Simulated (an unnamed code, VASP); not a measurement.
ZrS2 in VASP and in the unnamed code

Contents of POSCAR:

```
ZrS2
1.0
    3.6913830000      0.0000000000      0.0000000000
   -1.8456910000      3.1968310000      0.0000000000
    0.0000000000      0.0000000000      6.0410770000
Zr S
1 2
Direct
    0.0000000000      0.0000000000      0.0000000000
    0.6666666667      0.3333333333      0.7620900000
    0.3333333333      0.6666666667      0.2379100000
```

Contents of INCAR.step1:

```
  PREC = Accurate
  ENCUT = 550
  ISMEAR = -1
  SIGMA = 0.01
  LREAL = F
  LASPH = T
  NELM = 120
  GGA = PE
  ALGO = Normal
  EDIFF = 1E-5
  LWAVE = T
  LCHARG = F
  GGA_COMPAT = F
  IBRION = 2
  ISIF = 3
  EDIFFG = -0.005
  NELMIN = 4
  NSW = 100
```

Contents of INCAR.step2:

```
  PREC = Accurate
  ENCUT = 550
  EDIFF = 1E-7
  ISMEAR = -1
  SIGMA = 0.01
  LREAL = F
  LASPH = T
  NELM = 120
  ALGO = Normal
  ISIF = 3
  LWAVE = F
  LCHARG = F
  METAGGA = R2SCAN
  LMIXTAU = T
  IBRION = 2
  NSW = 80
  EDIFFG = -0.005
  ISTART = 1
  GGA_COMPAT = F
  NELMIN = 4
```

Contents of KPOINTS:

```
Automatic mesh
0
Gamma
  12 12 4
```

Input for the unnamed code:

```yaml
crystal:
  lattice:
    - [3.691383, 0.0, 0.0]
    - [-1.845691, 3.196831, 0.0]
    - [0.0, 0.0, 6.041077]
  atoms:
    - { symbol: Zr, position: [0.0, 0.0, 0.0] }
    - { symbol: S, position: [0.6666666666666666, 0.3333333333333333, 0.76209] }
    - { symbol: S, position: [0.3333333333333333, 0.6666666666666666, 0.23791] }
kpoints:
  mp_grid:
    grid: [12, 12, 4]
hamiltonian:
  xc: r2scan
  dispersion: none
scf:
  occupations:
    method: fermi_dirac
    width: 0.01
relax:
  f_tol: 0.005
  max_steps: 60
  cell: {}
```

Alike in both runs: task relaxation of cell and atoms; functional r2SCAN; k mesh 12 × 12 × 4; occupations fermi-dirac, width 0.01 eV; no spin polarisation.

```csv
,VASP,unnamed code
version,VASP 6.6.1,unnamed code
potentials or method,"VASP PAW PBE potentials, release 64 (Zr_sv, S), cutoff 550 eV","plane waves, PAW"
valence electrons in the cell,24,24
```

|  | VASP | unnamed code | unnamed code less VASP |
| --- | --- | --- | --- |
| relaxed volume (Å³/atom) | 23.94 | 23.98 | +0.039 |
| relaxed length of the cell vector where the two differ most in proportion (Å) | 6.091 | 6.096 | +0.0056 |

VASP's potentials were made for PBE, not for r2SCAN.
